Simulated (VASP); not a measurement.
# Si5Br in VASP: relaxation of the atoms with PBEsol

Aim: the relaxation of the atoms of Si5Br with PBEsol.

Program: VASP 6.6.1. These are calculated values, not measurements. Logs are shortened: lines on timing, memory, paths and dates and some standing lists are left out, and cuts for length are marked.

## (1) The cell of the first run

The cell holds a slab with vacuum, 24 atoms: a = 7.684 Å, b = 3.842 Å, c = 30.410 Å, α = 90.00°, β = 90.00°, γ = 90.00°.

## (2) Relaxation of the atoms, PBEsol

The input, INCAR:

```
ALGO = Normal
DIPOL = 0.5 0.5 0.500
EDIFF = 1E-6
EDIFFG = -0.08
ENCUT = 520
GGA = PS
IBRION = 2
IDIPOL = 3
ISIF = 2
ISMEAR = 0
LASPH = T
LCHARG = F
LDIPOL = T
LREAL = Auto
LWAVE = F
NELM = 100
NSW = 80
PREC = Accurate
SIGMA = 0.03
```

The input, KPOINTS:

```
k-points
0
Gamma
  3 5 1
```

The input, POSCAR:

```
Si5Br
1.0
    7.6840677210      0.0000000000      0.0000000000
    0.0000000000      3.8420338605      0.0000000000
    0.0000000000      0.0000000000     30.4102768505
Si Br
20 4
Direct
   -0.0937003715      0.0000000000      0.2989943184
    0.5937003715      1.0000000000      0.2989943184
    0.5000000000      0.5000000000      0.3436622477
    0.0000000000      0.5000000000      0.3436622477
    0.2500000000      0.5000000000      0.3883301769
    0.7500000000      0.5000000000      0.3883301769
    0.7500000000      1.0000000000      0.4329981061
    0.2500000000      0.0000000000      0.4329981061
    0.5000000000      0.0000000000      0.4776660354
    0.0000000000      0.0000000000      0.4776660354
    0.0000000000      0.5000000000      0.5223339646
    0.5000000000      0.5000000000      0.5223339646
    0.7500000000      0.5000000000      0.5670018939
    0.2500000000      0.5000000000      0.5670018939
    0.2500000000      0.0000000000      0.6116698231
    0.7500000000      0.0000000000      0.6116698231
    0.0000000000      0.0000000000      0.6563377523
    0.5000000000      0.0000000000      0.6563377523
    0.4062996285      0.5000000000      0.7010056816
    0.0937003715      0.5000000000      0.7010056816
    0.5146406830      0.5000000000      0.7698146572
   -0.0146406830      0.5000000000      0.7698146572
    0.0146406830      0.0000000000      0.2301853428
    0.4853593170      1.0000000000      0.2301853428
```

Potentials or basis: VASP PAW PBE potentials, release 64 (Si, Br).

Command:

```sh
$ cat potpaw_PBE.64/Si/POTCAR potpaw_PBE.64/Br/POTCAR > POTCAR
$ mpirun -np 1 vasp_std > vasp.out
```

OUTCAR:

```text
EDIFF = 1E-6
   EDIFFG = -0.08
   ENCUT = 520
   GGA = PS
   IBRION = 2
   ISIF = 2
   ISMEAR = 0
   LASPH = T
   LREAL = Auto
   NELM = 100
   NSW = 80
   PREC = Accurate

 ion  position               nearest neighbor table
   1  0.906  0.000  0.299-  23 2.25   2 2.40   4 2.46   4 2.46
   2  0.594  0.000  0.299-  24 2.25   1 2.40   3 2.46   3 2.46
   3  0.500  0.500  0.344-   5 2.35   6 2.35   2 2.46   2 2.46
   4  0.000  0.500  0.344-   5 2.35   6 2.35   1 2.46   1 2.46
   5  0.250  0.500  0.388-   3 2.35   4 2.35   8 2.35   8 2.35
   6  0.750  0.500  0.388-   3 2.35   4 2.35   7 2.35   7 2.35
[... 12 lines left out ...]
  19  0.406  0.500  0.701-  21 2.25  20 2.40  18 2.46  18 2.46
  20  0.094  0.500  0.701-  22 2.25  19 2.40  17 2.46  17 2.46
  21  0.515  0.500  0.770-  19 2.25
  22  0.985  0.500  0.770-  20 2.25
  23  0.015  0.000  0.230-   1 2.25
  24  0.485  0.000  0.230-   2 2.25

  LATTYP: Found a simple orthorhombic cell.
 ALAT       =     3.8420338605
 B/A-ratio  =     2.0000000000
 C/A-ratio  =     7.9151506610

  Lattice vectors:

 A1 = (   0.0000000000,  -3.8420338605,   0.0000000000)
 A2 = (   7.6840677210,   0.0000000000,   0.0000000000)
 A3 = (   0.0000000000,   0.0000000000,  30.4102768505)

Analysis of symmetry for initial positions (statically):
=====================================================================
 Subroutine PRICEL returns:
 Original cell was already a primitive cell.

 Routine SETGRP: Setting up the symmetry group for a
 simple orthorhombic supercell.

 Subroutine GETGRP returns: Found  8 space group operations
 (whereof  2 operations were pure point group operations)
 out of a pool of  8 trial point group operations.

The static configuration has the point symmetry C_1h.
 The point group associated with its full space group is D_2h.

Analysis of symmetry for dynamics (positions and initial velocities):
=====================================================================
 Subroutine PRICEL returns:
 Original cell was already a primitive cell.

 Routine SETGRP: Setting up the symmetry group for a
 simple orthorhombic supercell.

 Subroutine GETGRP returns: Found  8 space group operations
 (whereof  2 operations were pure point group operations)
 out of a pool of  8 trial point group operations.

The dynamic configuration has the point symmetry C_1h.
 The point group associated with its full space group is D_2h.

 Subroutine INISYM returns: Found  8 space group operations
 (whereof  2 operations are pure point group operations),
 and found     1 'primitive' translations

----------------------------------------------------------------------------------------

                                     Primitive cell

  volume of cell :     897.7858

  direct lattice vectors                    reciprocal lattice vectors
     7.684067721  0.000000000  0.000000000     0.130139405  0.000000000  0.000000000
     0.000000000  3.842033860  0.000000000     0.000000000  0.260278810  0.000000000
     0.000000000  0.000000000 30.410276851     0.000000000  0.000000000  0.032883620

  length of vectors
     7.684067721  3.842033860 30.410276851     0.130139405  0.260278810  0.032883620

  position of ions in fractional coordinates (direct lattice)
     0.906299629  0.000000000  0.298994318
     0.593700371  0.000000000  0.298994318
     0.500000000  0.500000000  0.343662248
     0.000000000  0.500000000  0.343662248
     0.250000000  0.500000000  0.388330177
     0.750000000  0.500000000  0.388330177
[... 16 lines left out ...]
     0.014640683  0.000000000  0.230185343
     0.485359317  0.000000000  0.230185343

  ion indices of the primitive-cell ions
   primitive index   ion index
                 1           1
                 2           2
                 3           3
                 4           4
                 5           5
[... 53 lines left out ...]
  0.333333  0.400000  0.000000      4.000000
   k-points           NKPTS =      6   k-points in BZ     NKDIM =      6   number of bands    NBANDS=     67
   number of dos      NEDOS =    301   number of ions     NIONS =     24
   total plane-waves  NPLWV = 432000
   dimension x,y,z NGX =    60 NGY =   30 NGZ =  240
   dimension x,y,z NGXF=   120 NGYF=   60 NGZF=  480
   ions per type =              20   4
   NGX,Y,Z   is equivalent  to a cutoff of  12.98, 12.98, 13.12 a.u.
   NGXF,Y,Z  is equivalent  to a cutoff of  25.96, 25.96, 26.24 a.u.
 SYSTEM =  unknown system
   PREC   = accura    normal or accurate (medium, high low for compatibility)
   ISTART =      0    job   : 0-new  1-cont  2-samecut
   ICHARG =      2    charge: 1-file 2-atom 10-const
   ISPIN  =      1    spin polarized calculation?
   LNONCOLLINEAR =      F non collinear calculations
   LSORBIT =      F    spin-orbit coupling
   LASPH  =      T    aspherical Exc in radial PAW
   ENCUT  =  520.0 eV  38.22 Ry    6.18 a.u.  14.29  7.14 56.54*2*pi/ulx,y,z
   NELM   =    100;   NELMIN=  2; NELMDL= -5     # of ELM steps
   EDIFF  = 0.1E-05   stopping-criterion for ELM
   LREAL  =      T    real-space projection
   EDIFFG = -.8E-01   stopping-criterion for IOM
   NSW    =     80    number of steps for IOM
   IBRION =      2    ionic relax: 0-MD 1-quasi-New 2-CG
   NFREE  =      1    steps in history (QN), initial steepest desc. (CG)
   ISIF   =      2    stress and relaxation
   ISYM   =      2    0-nonsym 1-usesym 2-fastsym
   POTIM  = 0.5000    time-step for ionic-motion
   TEBEG  =    0.0;   TEEND  =   0.0 temperature during run
   PSTRESS=    0.0 pullay stress
   NELECT =     108.0000    total number of electrons
   NUPDOWN=      -1.0000    fix difference up-down
   EMIN   =  10.00;   EMAX   =-10.00  energy-range for DOS
   EFERMI =   0.00;   METHOD = LEGACY
   ISMEAR =     0;   SIGMA  =   0.03  broadening in eV -4-tet -1-fermi 0-gaus
   EFERMI_NEDOS =   21; number of points for ismear=-14 and -15
   IALGO  =     38    algorithm
   IMIX   =      4    mixing-type and parameters
     AMIX     =   0.40;   BMIX     =  1.00
     AMIX_MAG =   1.60;   BMIX_MAG =  1.00
  volume/ion in A,a.u.               =      37.41       252.44
  Fermi-wavevector in a.u.,A,eV,Ry     =   0.808150  1.527182  8.886046  0.653106
  Thomas-Fermi vector in A             =   1.916902
   LORBIT       =      0    0 simple, 1 ext, 2 COOP (PROOUT), +10 PAW based schemes
   GGA     = PS    functional components
   LHFCALC =     F    Hartree Fock is set to
   AEXX    =    0.0000 exact exchange contribution
   IVDW    =     0    specifies the selected vdW correction
   LEPSILON=     F    determine dielectric tensor
   LRPA    =     F    only Hartree local field effects (RPA)
 conjugate gradient relaxation of ions
 non-spin polarized calculation
 Gauss-broadening in eV      SIGMA  =   0.03
  energy-cutoff  :      520.00
  volume of cell :      897.79
 maximum number of plane-waves:     24248
 NGX is ok and might be reduce to    60
   NGX = 29   NGY = 15   NGZ =113

--------------------------------------- Ionic step        1  -------------------------------------------

 number of electron     108.0000002 magnetization

 Free energy of the ion-electron system (eV)
  ---------------------------------------------------
  ext. energy  EPLUGINS =         0.00000000
  ---------------------------------------------------
  free energy    TOTEN  =      -124.31405721 eV

  energy without entropy =     -124.31405721  energy(sigma->0) =     -124.31405721

------------------------ aborting loop because EDIFF is reached ----------------------------------------

  FORCE on cell =-STRESS in cart. coord.  units (eV):
  Direction    XX          YY          ZZ          XY          YZ          ZX
  --------------------------------------------------------------------------------------
  -------------------------------------------------------------------------------------
  Total       -4.1796066     -3.4871325    -10.1147350      0.0000000      0.0000000      0.0000000
  in kB       -7.4588735     -6.2230929    -18.0506293      0.0000000      0.0000000      0.0000000
  external PRESSURE =     -10.5775319 kB  Pullay stress =       0.0000000 kB
[... 155 lines left out ...]
  FREE ENERGIE OF THE ION-ELECTRON SYSTEM (eV)
  ---------------------------------------------------
  free  energy   TOTEN  =      -124.7684326944 eV

  energy  without entropy=     -124.7684326944  energy(sigma->0) =     -124.76843269

[... ionic steps 4 to 11 ...]

--------------------------------------- Ionic step       12  -------------------------------------------

 number of electron     108.0000002 magnetization

------------------------ aborting loop because EDIFF is reached ----------------------------------------
[... 47 lines left out ...]
  FREE ENERGIE OF THE ION-ELECTRON SYSTEM (eV)
  ---------------------------------------------------
  free  energy   TOTEN  =      -124.9933535841 eV

  energy  without entropy=     -124.9933535841  energy(sigma->0) =     -124.99335358

 dipolmoment           0.000000      0.000000      0.000000 electrons x Angstroem

--------------------------------------- Ionic step       13  -------------------------------------------

 number of electron     108.0000004 magnetization

------------------------ aborting loop because EDIFF is reached ----------------------------------------
[... 53 lines left out ...]
--------------------------------------- Ionic step       14  -------------------------------------------

 number of electron     108.0000004 magnetization

 dipolmoment           0.000000      0.000000     -0.000000 electrons x Angstroem

 Free energy of the ion-electron system (eV)
  ---------------------------------------------------
  ext. energy  EPLUGINS =         0.00000000
  ---------------------------------------------------
  free energy    TOTEN  =      -124.99820197 eV

  energy without entropy =     -124.99820197  energy(sigma->0) =     -124.99820197

 E-fermi :   0.4482     XC(G=0):  -5.8008

 val. band max:        0.3081159027   @ k =   0.3333   0.0000   0.0000
 cond. band min:       1.0815618607   @ k =   0.0000   0.0000   0.0000
 fundamental gap:      0.7734459579
 Fermi energy:         0.4481682404

 k-point     1 :       0.0000    0.0000    0.0000
  band No.  band energies     occupation
      1     -14.8007      2.00000
      2     -14.8007      2.00000
      3     -14.5892      2.00000
      4     -14.5892      2.00000
      5     -11.3156      2.00000
      6     -10.9652      2.00000
[... 403 lines left out ...]
     65       3.1288      0.00000
     66       3.5287      0.00000
 [bands above 66 left out]

------------------------ aborting loop because EDIFF is reached ----------------------------------------

 vacuum level on the upper side and lower side of the slab       (xc-potential included)        -0.005        -0.005

  FORCE on cell =-STRESS in cart. coord.  units (eV):
  Direction    XX          YY          ZZ          XY          YZ          ZX
  --------------------------------------------------------------------------------------
  -------------------------------------------------------------------------------------
  Total       -2.3001526      1.2380844     -2.0199036      0.0000000      0.0000000     -0.0000000
  in kB       -4.1048234      2.2094699     -3.6046946      0.0000000      0.0000000     -0.0000000
  external PRESSURE =      -1.8333494 kB  Pullay stress =       0.0000000 kB
[... 39 lines left out ...]
  FREE ENERGIE OF THE ION-ELECTRON SYSTEM (eV)
  ---------------------------------------------------
  free  energy   TOTEN  =      -124.9982019656 eV

  energy  without entropy=     -124.9982019656  energy(sigma->0) =     -124.99820197

 reached required accuracy - stopping structural energy minimisation

 vacuum level on the upper side and lower side of the slab         5.821         5.821
```

Run time: 53 min. Hardware: 1 thread of AMD EPYC 9R45 (Zen 5), shared host; peak memory 0.95 GiB.

Results:

* Free energy: -124.9982 eV
* Energy gained by relaxing: 28.5 meV/atom
* Ionic steps: 14
* Largest force after relaxing: 0.072 eV/Å
* Band gap on the k mesh: 0.77 eV (least direct gap 0.81 eV)

Forces in eV/Å, atoms in the order of the input:
```
Si   0.011  0.000  0.071
Si  -0.011  0.000  0.071
Si  -0.012  0.000  0.025
Si   0.012  0.000  0.025
Si   0.000  0.000  0.015
Si   0.000  0.000 -0.053
Si   0.000  0.000 -0.046
Si   0.000  0.000  0.043
Si  -0.007  0.000 -0.005
Si   0.007  0.000 -0.005
Si  -0.007  0.000  0.005
Si   0.007  0.000  0.005
Si   0.000  0.000 -0.043
Si   0.000  0.000  0.046
Si   0.000  0.000  0.053
Si   0.000  0.000 -0.015
Si  -0.012  0.000 -0.025
Si   0.012  0.000 -0.025
Si   0.011  0.000 -0.071
Si  -0.011  0.000 -0.071
Br   0.015  0.000 -0.002
Br  -0.015  0.000 -0.002
Br   0.015  0.000  0.002
Br  -0.015  0.000  0.002
```

Step by step:
```csv
step,energy change (eV),largest force (eV/Å),pressure (GPa)
1,0.0000,1.5025,-1.06
2,-0.4441,0.6947,-0.89
3,-0.4544,0.7366,-0.84
4,-0.5421,0.3481,-0.72
5,-0.5883,0.5217,-0.51
6,-0.6407,0.1705,-0.49
7,-0.6412,0.1860,-0.48
8,-0.6586,0.1249,-0.37
9,-0.6588,0.1402,-0.35
10,-0.6684,0.0903,-0.34
11,-0.6715,0.1216,-0.32
12,-0.6793,0.0995,-0.29
13,-0.6806,0.1144,-0.27
14,-0.6841,0.0721,-0.18
```

Final structure:
```yaml
crystal:
  lattice:
    - [7.68407, 0.00000, 0.00000]
    - [0.00000, 3.84203, 0.00000]
    - [0.00000, 0.00000, 30.41028]
  atoms:
    - { symbol: Si, position: [0.90690, 0.00000, 0.30282] }
    - { symbol: Si, position: [0.59310, 0.00000, 0.30282] }
    - { symbol: Si, position: [0.51193, 0.50000, 0.34268] }
    - { symbol: Si, position: [0.98807, 0.50000, 0.34268] }
    - { symbol: Si, position: [0.25000, 0.50000, 0.38414] }
    - { symbol: Si, position: [0.75000, 0.50000, 0.39148] }
    - { symbol: Si, position: [0.75000, 0.00000, 0.43504] }
    - { symbol: Si, position: [0.25000, 0.00000, 0.43035] }
    - { symbol: Si, position: [0.49772, 0.00000, 0.47758] }
    - { symbol: Si, position: [0.00228, 0.00000, 0.47758] }
    - { symbol: Si, position: [0.99772, 0.50000, 0.52242] }
    - { symbol: Si, position: [0.50228, 0.50000, 0.52242] }
    - { symbol: Si, position: [0.75000, 0.50000, 0.56965] }
    - { symbol: Si, position: [0.25000, 0.50000, 0.56496] }
    - { symbol: Si, position: [0.25000, 0.00000, 0.60852] }
    - { symbol: Si, position: [0.75000, 0.00000, 0.61586] }
    - { symbol: Si, position: [0.01193, 0.00000, 0.65732] }
    - { symbol: Si, position: [0.48807, 0.00000, 0.65732] }
    - { symbol: Si, position: [0.40690, 0.50000, 0.69718] }
    - { symbol: Si, position: [0.09310, 0.50000, 0.69718] }
    - { symbol: Br, position: [0.49952, 0.50000, 0.76646] }
    - { symbol: Br, position: [0.00048, 0.50000, 0.76646] }
    - { symbol: Br, position: [0.99952, 0.00000, 0.23354] }
    - { symbol: Br, position: [0.50048, 0.00000, 0.23354] }
```

Caveat: the PAW data sets were made with another functional, which shifts forces and pressure a little; the relaxation stopped at a loose force limit of 0.08 eV/Å, so its end isn't a converged minimum.
